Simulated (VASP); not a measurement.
A run of VASP 6.6.1 is set up as follows.

INCAR

```
PREC     = Accurate       # precision mode
ENCUT    = 500            # plane-wave cutoff, eV
EDIFF    = 1E-6           # SCF threshold, eV
ISMEAR   = 0              # smearing method
SIGMA    = 0.1            # smearing width, eV
LREAL    = F              # projectors in reciprocal space
LASPH    = T              # aspherical terms in the spheres
NELM     = 200            # most SCF steps
ALGO     = Normal         # electronic algorithm
ISIF     = 2              # what is computed and relaxed
LWAVE    = F              # write WAVECAR
LCHARG   = F              # write CHGCAR
GGA      = PE             # functional
NBANDS   = 36             # bands
GGA_COMPAT= F            
LMAXMIX  = 6              # l up to which the mixer works
```

KPOINTS

```
regular mesh
0
Gamma
  6 6 6
```

Contents of POSCAR:

```
PrHRh3
1.0
    2.9531482532      1.7050009389      2.4153627048
   -2.9531482532      1.7050009389      2.4153627048
    0.0000000000     -3.4100018778      2.4153627049
Pr H Rh
1 1 3
Direct
    0.9948584604      0.9948584604      0.9948584604
    0.5696570666      0.5696570666      0.5696570666
    0.4931433376      0.0028636177      0.4931433376
    0.4931433376      0.4931433376      0.0028636177
    0.0028636177      0.4931433376      0.4931433376
```

Potentials or basis: VASP PAW PBE potentials, release 64 (Pr_3, H, Rh_pv), 4f in core.

The run is started by

```bash
$ cat potpaw_PBE.64/Pr_3/POTCAR potpaw_PBE.64/H/POTCAR potpaw_PBE.64/Rh_pv/POTCAR > POTCAR
$ mpirun -np 1 vasp_std > vasp.out
```

(1) What does it give for the largest force?

(2) What does it give for the pressure?

(3) Estimate the band gap on the k mesh.

## Answers

(1) 0.007 eV/Å.

(2) 0.0 GPa.

(3) zero (an odd number of electrons rules out a gap without spin polarisation).

Caveat: spin-orbit coupling is left out, which moves the levels of the heavy elements; the 4f electrons are frozen in the core, so they carry no moment and show no levels.

The PBE single point behind this (5 atoms in its input) needed 60 s of wall time on one MPI rank of Intel Xeon Platinum 8488C (Sapphire Rapids). The host was shared with other jobs, which can slow a run.
